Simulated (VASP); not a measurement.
# YMn2 (Fd-3m) in VASP: a series of runs

The runs below take YMn2 through single point, with PBE.

Program: VASP 6.6.1. These are calculated values, not measurements. Logs are shortened: lines on timing, memory, paths and dates and some standing lists are left out, and cuts for length are marked.

### Step 1. The cell of the first run

The structure is cubic, space group Fd-3m (No. 227). Conventional cell: a = 7.660 Å, b = 7.660 Å, c = 7.660 Å, α = 90.00°, β = 90.00°, γ = 90.00°. Within 4.2 Å of Y (site symmetry -43m) lie 12 Mn at 3.18 Å and 4 Y at 3.32 Å. Within 3.6 Å of Mn (site symmetry -3m) lie 6 Mn at 2.71 Å and 6 Y at 3.18 Å.

### Step 2. Single point, PBE, collinear spin, ferrimagnetic start

INCAR reads:

```
PREC = Accurate
ENCUT = 500
EDIFF = 1E-6
ISMEAR = 0
SIGMA = 0.1
LREAL = F
LASPH = T
NELM = 200
ALGO = Normal
ISIF = 2
LWAVE = F
LCHARG = F
ISPIN = 2
MAGMOM = -0.27 -0.27 1.62 1.62 1.62 1.62
LORBIT = 11
NUPDOWN = 5.0
LMAXMIX = 4
GGA = PE
NBANDS = 50
GGA_COMPAT = F
```

KPOINTS reads:

```
regular mesh
0
Gamma
  8 8 8
```

POSCAR reads:

```
YMn2
1.0
    0.0000000000      3.8300000000      3.8300000000
    3.8300000000      0.0000000000      3.8300000000
    3.8300000000      3.8300000000      0.0000000000
Y Mn
2 4
Direct
    0.5000000000      0.5000000000      0.5000000000
    0.7500000000      0.7500000000      0.7500000000
    0.1250000000      0.1250000000      0.1250000000
    0.6250000000      0.1250000000      0.1250000000
    0.1250000000      0.1250000000      0.6250000000
    0.1250000000      0.6250000000      0.1250000000
```

Potentials or basis: VASP PAW PBE potentials, release 64 (Y_sv, Mn_pv).

On the command line:

```console
> cat potpaw_PBE.64/Y_sv/POTCAR potpaw_PBE.64/Mn_pv/POTCAR > POTCAR
> mpirun -np 1 vasp_std > vasp.out
```

OUTCAR:

```text
PREC = Accurate
   ENCUT = 500
   EDIFF = 1E-6
   ISMEAR = 0
   LREAL = F
   LASPH = T
   NELM = 200
   ISIF = 2
   ISPIN = 2
   LORBIT = 11
   NUPDOWN = 5.0
   GGA = PE

 ion  position               nearest neighbor table
   1  0.500  0.500  0.500-   6 3.18   4 3.18   5 3.18   5 3.18   3 3.18   4 3.18   6 3.18   3 3.18
                             3 3.18   4 3.18   5 3.18   6 3.18   2 3.32   2 3.32   2 3.32   2 3.32
   2  0.750  0.750  0.750-   4 3.18   6 3.18   6 3.18   3 3.18   5 3.18   5 3.18   4 3.18   4 3.18
                             5 3.18   3 3.18   6 3.18   3 3.18   1 3.32   1 3.32   1 3.32   1 3.32
   3  0.125  0.125  0.125-   4 2.71   5 2.71   6 2.71   5 2.71   6 2.71   4 2.71   1 3.18   2 3.18
                             1 3.18   2 3.18   1 3.18   2 3.18
   4  0.625  0.125  0.125-   3 2.71   5 2.71   6 2.71   3 2.71   5 2.71   6 2.71   2 3.18   1 3.18
                             2 3.18   1 3.18   1 3.18   2 3.18
   5  0.125  0.125  0.625-   3 2.71   3 2.71   4 2.71   6 2.71   6 2.71   4 2.71   1 3.18   2 3.18
                             1 3.18   2 3.18   1 3.18   2 3.18
   6  0.125  0.625  0.125-   3 2.71   5 2.71   3 2.71   4 2.71   5 2.71   4 2.71   1 3.18   2 3.18
                             2 3.18   1 3.18   1 3.18   2 3.18

  LATTYP: Found a face centered cubic cell.
 ALAT       =     7.6600000000

  Lattice vectors:

 A1 = (   0.0000000000,   3.8300000000,   3.8300000000)
 A2 = (   3.8300000000,   0.0000000000,   3.8300000000)
 A3 = (   3.8300000000,   3.8300000000,   0.0000000000)

Analysis of symmetry for initial positions (statically):
=====================================================================
 Subroutine PRICEL returns:
 Original cell was already a primitive cell.

 Routine SETGRP: Setting up the symmetry group for a
 face centered cubic supercell.

 Subroutine GETGRP returns: Found 48 space group operations
 (whereof 24 operations were pure point group operations)
 out of a pool of 48 trial point group operations.

The static configuration has the point symmetry T_d .
 The point group associated with its full space group is O_h .

Analysis of symmetry for dynamics (positions and initial velocities):
=====================================================================
 Subroutine PRICEL returns:
 Original cell was already a primitive cell.

 Routine SETGRP: Setting up the symmetry group for a
 face centered cubic supercell.

 Subroutine GETGRP returns: Found 48 space group operations
 (whereof 24 operations were pure point group operations)
 out of a pool of 48 trial point group operations.

The dynamic configuration has the point symmetry T_d .
 The point group associated with its full space group is O_h .

Analysis of structural, dynamic, and magnetic symmetry:
=====================================================================
 Subroutine PRICEL returns:
 Original cell was already a primitive cell.

 Routine SETGRP: Setting up the symmetry group for a
 face centered cubic supercell.

 Subroutine GETGRP returns: Found 48 space group operations
 (whereof 24 operations were pure point group operations)
 out of a pool of 48 trial point group operations.

The overall configuration has the point symmetry T_d .
 The point group associated with its full space group is O_h .

 Subroutine INISYM returns: Found 48 space group operations
 (whereof 24 operations are pure point group operations),
 and found     1 'primitive' translations

----------------------------------------------------------------------------------------

                                     Primitive cell

  volume of cell :     112.3638

  direct lattice vectors                    reciprocal lattice vectors
     0.000000000  3.830000000  3.830000000    -0.130548303  0.130548303  0.130548303
     3.830000000  0.000000000  3.830000000     0.130548303 -0.130548303  0.130548303
     3.830000000  3.830000000  0.000000000     0.130548303  0.130548303 -0.130548303

  length of vectors
     5.416437944  5.416437944  5.416437944     0.226116293  0.226116293  0.226116293

  position of ions in fractional coordinates (direct lattice)
     0.500000000  0.500000000  0.500000000
     0.750000000  0.750000000  0.750000000
     0.125000000  0.125000000  0.125000000
     0.625000000  0.125000000  0.125000000
     0.125000000  0.125000000  0.625000000
     0.125000000  0.625000000  0.125000000

[... 66 lines left out ...]
   dimension x,y,z NGXF=    80 NGYF=   80 NGZF=   80
   ions per type =               2   4
   NGX,Y,Z   is equivalent  to a cutoff of  12.28, 12.28, 12.28 a.u.
   NGXF,Y,Z  is equivalent  to a cutoff of  24.55, 24.55, 24.55 a.u.
 SYSTEM =  unknown system
   PREC   = accura    normal or accurate (medium, high low for compatibility)
   ISTART =      0    job   : 0-new  1-cont  2-samecut
   ICHARG =      2    charge: 1-file 2-atom 10-const
   ISPIN  =      2    spin polarized calculation?
   LNONCOLLINEAR =      F non collinear calculations
   LSORBIT =      F    spin-orbit coupling
   LASPH  =      T    aspherical Exc in radial PAW
   ENCUT  =  500.0 eV  36.75 Ry    6.06 a.u.   9.88  9.88  9.88*2*pi/ulx,y,z
   NELM   =    200;   NELMIN=  2; NELMDL= -5     # of ELM steps
   EDIFF  = 0.1E-05   stopping-criterion for ELM
   LREAL  =      F    real-space projection
   EDIFFG = 0.1E-04   stopping-criterion for IOM
   NSW    =      0    number of steps for IOM
   IBRION =     -1    ionic relax: 0-MD 1-quasi-New 2-CG
   NFREE  =      0    steps in history (QN), initial steepest desc. (CG)
   ISIF   =      2    stress and relaxation
   ISYM   =      2    0-nonsym 1-usesym 2-fastsym
   POTIM  = 0.5000    time-step for ionic-motion
   TEBEG  =    0.0;   TEEND  =   0.0 temperature during run
   PSTRESS=    0.0 pullay stress
   NELECT =      74.0000    total number of electrons
   NUPDOWN=       5.0000    fix difference up-down
   EMIN   =  10.00;   EMAX   =-10.00  energy-range for DOS
   EFERMI =   0.00;   METHOD = LEGACY
   ISMEAR =     0;   SIGMA  =   0.10  broadening in eV -4-tet -1-fermi 0-gaus
   EFERMI_NEDOS =   21; number of points for ismear=-14 and -15
   IALGO  =     38    algorithm
   IMIX   =      4    mixing-type and parameters
     AMIX     =   0.40;   BMIX     =  1.00
     AMIX_MAG =   1.60;   BMIX_MAG =  1.00
  volume/ion in A,a.u.               =      18.73       126.38
  Fermi-wavevector in a.u.,A,eV,Ry     =   1.424328  2.691589 27.602273  2.028710
  Thomas-Fermi vector in A             =   2.544831
   LORBIT       =     11    0 simple, 1 ext, 2 COOP (PROOUT), +10 PAW based schemes
   GGA     = PE    functional components
   LHFCALC =     F    Hartree Fock is set to
   AEXX    =    0.0000 exact exchange contribution
   IVDW    =     0    specifies the selected vdW correction
   LEPSILON=     F    determine dielectric tensor
   LRPA    =     F    only Hartree local field effects (RPA)
 spin polarized calculation
 Gauss-broadening in eV      SIGMA  =   0.10
  energy-cutoff  :      500.00
  volume of cell :      112.36
 maximum number of plane-waves:      2884
   NGX = 19   NGY = 19   NGZ = 19

 number of electron      74.0000067 magnetization       5.0000090

 Free energy of the ion-electron system (eV)
  ---------------------------------------------------
  ext. energy  EPLUGINS =         0.00000000
  ---------------------------------------------------
  free energy    TOTEN  =       -47.10557137 eV

  energy without entropy =      -47.04894236  energy(sigma->0) =      -47.07725686

 E-fermi :   5.2693     XC(G=0): -11.2637

 val. band max:        5.2664903432   @ k =   0.5000   0.2500   0.0000
 cond. band min:       5.1839932865   @ k =   0.3750   0.3750   0.0000
 fundamental gap:     -0.0824970567
 Fermi energy:         5.1775408537

 spin component 1

 k-point     1 :       0.0000    0.0000    0.0000
  band No.  band energies     occupation
      1     -43.0719      1.00000
      2     -43.0719      1.00000
      3     -43.0719      1.00000
      4     -43.0610      1.00000
      5     -43.0610      1.00000
      6     -43.0567      1.00000
[... 1237 lines left out ...]
     48       7.4346      0.00000
     49       8.2667      0.00000

 [... further k-points ...]

 spin component 2

 k-point     1 :       0.0000    0.0000    0.0000
  band No.  band energies     occupation
      1     -41.7468      1.00000
      2     -41.5374      1.00000
      3     -41.5374      1.00000
      4     -41.5374      1.00000
      5     -41.3387      1.00000
      6     -41.3387      1.00000
[... 1237 lines left out ...]
     48       8.0420      0.00000
     49       8.4879      0.00000

 [... further k-points ...]

 [bands above 49 left out]

------------------------ aborting loop because EDIFF is reached ----------------------------------------

  FORCE on cell =-STRESS in cart. coord.  units (eV):
  Direction    XX          YY          ZZ          XY          YZ          ZX
  --------------------------------------------------------------------------------------
  -------------------------------------------------------------------------------------
  Total       -9.7886889     -9.7886889     -9.7886889      0.0000000     -0.0000000     -0.0000000
  in kB     -139.5753710   -139.5753710   -139.5753710      0.0000000     -0.0000000     -0.0000000
  external PRESSURE =    -139.5753710 kB  Pullay stress =       0.0000000 kB

 VOLUME and BASIS-vectors are now :
 -----------------------------------------------------------------------------
  energy-cutoff  :      500.00
  volume of cell :      112.36
      direct lattice vectors                 reciprocal lattice vectors
     0.000000000  3.830000000  3.830000000    -0.130548303  0.130548303  0.130548303
     3.830000000  0.000000000  3.830000000     0.130548303 -0.130548303  0.130548303
     3.830000000  3.830000000  0.000000000     0.130548303  0.130548303 -0.130548303

 POSITION                                       TOTAL-FORCE (eV/Angst)
 -----------------------------------------------------------------------------------
      3.83000      3.83000      3.83000         0.000000      0.000000      0.000000
      5.74500      5.74500      5.74500         0.000000     -0.000000      0.000000
      0.95750      0.95750      0.95750         0.000000     -0.000000     -0.000000
      0.95750      2.87250      2.87250         0.000000     -0.000000     -0.000000
      2.87250      2.87250      0.95750        -0.000000     -0.000000     -0.000000
      2.87250      0.95750      2.87250        -0.000000     -0.000000     -0.000000
 -----------------------------------------------------------------------------------
    total drift:                                0.000000     -0.000000      0.000000

  FREE ENERGIE OF THE ION-ELECTRON SYSTEM (eV)
  ---------------------------------------------------
  free  energy   TOTEN  =       -47.1055713701 eV

  energy  without entropy=      -47.0489423577  energy(sigma->0) =      -47.07725686

 total charge

# of ion       s       p       d       f       tot
--------------------------------------------------
    1        2.249   6.342   1.013   0.028   9.632
    2        2.249   6.342   1.013   0.028   9.632
    3        0.354   6.206   5.013   0.000  11.573
    4        0.354   6.206   5.013   0.000  11.573
    5        0.354   6.206   5.013   0.000  11.573
    6        0.354   6.206   5.013   0.000  11.573
--------------------------------------------------
tot          5.914  37.509  22.079   0.056  65.558

 magnetization (x)

# of ion       s       p       d       f       tot
--------------------------------------------------
    1       -0.034  -0.054  -0.240   0.000  -0.327
    2       -0.034  -0.054  -0.240   0.000  -0.327
    3        0.004  -0.017   1.483   0.000   1.470
    4        0.004  -0.017   1.483   0.000   1.470
    5        0.004  -0.017   1.483   0.000   1.470
    6        0.004  -0.017   1.483   0.000   1.470
--------------------------------------------------
tot         -0.051  -0.177   5.454   0.000   5.226
```

It took 5.1 min on 1 thread of Intel Xeon Platinum 8259CL at 2.50GHz (Skylake/Cascade Lake), shared host; peak memory 0.44 GiB.

Results:

```
Free energy                                           : -47.1056 eV
Pressure                                              : -14.0 GPa
Net moment                                            : 5.00 μB per cell
Site moments                                          : Y -0.33; Mn +1.47 μB
Valence electrons inside the program's atomic spheres : Y 9.63; Mn 11.57
```

Caveat: the cell stands under tension; the total moment is fixed, so each spin has its own Fermi level and the state may be an excited one.

### Step 3. Single point, PBE, collinear spin, ferrimagnetic start

INCAR reads:

```
PREC = Accurate ; ENCUT = 500
EDIFF = 1E-6 ; ISMEAR = 0
SIGMA = 0.1 ; LREAL = False
LASPH = True ; NELM = 200
ALGO = Normal ; ISIF = 2
LWAVE = False ; LCHARG = False
ISPIN = 2 ; MAGMOM = -0.32 -0.32 3.52 3.52 3.52 3.52
LORBIT = 11 ; NUPDOWN = 12.5
LMAXMIX = 4 ; GGA = PE
NBANDS = 50 ; GGA_COMPAT = False
```

KPOINTS is that of step 2.

POSCAR is that of step 2.

Potentials or basis: VASP PAW PBE potentials, release 64 (Y_sv, Mn_pv).

On the command line:

```console
> cat potpaw_PBE.64/Y_sv/POTCAR potpaw_PBE.64/Mn_pv/POTCAR > POTCAR
> mpirun -np 1 vasp_std > vasp.out
```

It took 7.7 min on 1 thread of Intel Xeon Platinum 8259CL at 2.50GHz (Skylake/Cascade Lake), shared host; peak memory 0.43 GiB.

Results (log left out):

```yaml
Free_energy: -47.1593 eV
Pressure: 0.8 GPa
Net_moment: 12.50 μB per cell
Site_moments: Y -0.38; Mn +3.20 μB
Valence_electrons_inside_the_program's_atomic_spheres: Y 9.68; Mn 11.57
```

Caveat: the total moment is fixed, so each spin has its own Fermi level and the state may be an excited one.

### Step 4. Single point, PBE, collinear spin, ferromagnetic start

INCAR reads:

```
PREC = Accurate ; ENCUT = 500
EDIFF = 1E-6 ; ISMEAR = 0
SIGMA = 0.1 ; LREAL = F
LASPH = T ; NELM = 200
ALGO = Normal ; ISIF = 2
LWAVE = F ; LCHARG = T
ISPIN = 2 ; MAGMOM = 0.62 0.62 4.41 4.41 4.41 4.41
LORBIT = 11 ; NUPDOWN = 20.0
LMAXMIX = 4 ; GGA = PE
LELF = T ; LVHAR = T
NBANDS = 50 ; GGA_COMPAT = F
```

KPOINTS reads:

```
Automatic mesh
0
Gamma
  8 8 8
```

POSCAR is that of step 3.

On the command line:

```console
> cat potpaw_PBE.64/Y_sv/POTCAR potpaw_PBE.64/Mn_pv/POTCAR > POTCAR
> mpirun -np 1 vasp_std > vasp.out
```

It took 9.6 min on 1 thread of Intel Xeon Platinum 8375C at 2.90GHz (Ice Lake), shared host; peak memory 0.44 GiB.

Results (log left out):

```yaml
Free_energy: -43.6026 eV
Pressure: 16.5 GPa
Net_moment: 20.00 μB per cell
Site_moments: Y +0.76; Mn +3.99 μB
Valence_electrons_inside_the_program's_atomic_spheres: Y 9.77; Mn 11.55
```

Caveat: the moment is held away from its start; the cell stands under pressure; the total moment is fixed, so each spin has its own Fermi level and the state may be an excited one.

### Step 5. The runs side by side

| spin | fixed moment (μB) | pressure (GPa) | moment (μB) |
| --- | --- | --- | --- |
| collinear, ferrimagnetic start | 5.0 | -14.0 | 5.00 |
| collinear, ferrimagnetic start | 12.5 | 0.8 | 12.50 |
| collinear, ferromagnetic start | 20.0 | 16.5 | 20.00 |

Alike in all rows: task single point; level PBE; potentials or basis VASP PAW PBE potentials, release 64 (Y_sv, Mn_pv); cell as given; k mesh 8 × 8 × 8; cutoff (eV) 500; smearing gaussian 0.1 eV.

Caveats: the total moment is fixed, so each spin has its own Fermi level and the state may be an excited one; the cell stands under tension (at least some runs); the moment is held away from its start (at least some runs); the cell stands under pressure (at least some runs).

Total energies depend on the potentials used, so only differences within one code and one set of settings carry meaning.
